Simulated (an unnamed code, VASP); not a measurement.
**Two plane-wave programs on HO**

```
CELL_PARAMETERS angstrom
0.00000 1.90308 1.90308
1.90308 0.00000 1.90308
1.90308 1.90308 0.00000
ATOMIC_POSITIONS crystal
O 0.50000 0.50000 0.50000
H 0.00000 0.00000 0.00000
```

Alike in both runs: task single point; functional PBE; k mesh 8 × 8 × 8; occupations tetrahedron; no spin polarisation.

|  | VASP | unnamed code |
| --- | --- | --- |
| version | VASP 6.6.1 | unnamed code |
| potentials or method | VASP PAW PBE potentials, release 64 (O, H), cutoff 600 eV | PAW plane waves |
| valence electrons in the cell | 7 | 7 |

```tsv
	VASP	unnamed code	unnamed code less VASP
gap on the k mesh at the Fermi level (eV)	none	none	-
pressure (GPa)	-27.3	-26.9	+0.40
```

A gap of «none» marks a metal or a gap that the smearing closes. The unnamed code's warnings: band table not solved further, tetrahedron derivatives may miss energy slope.
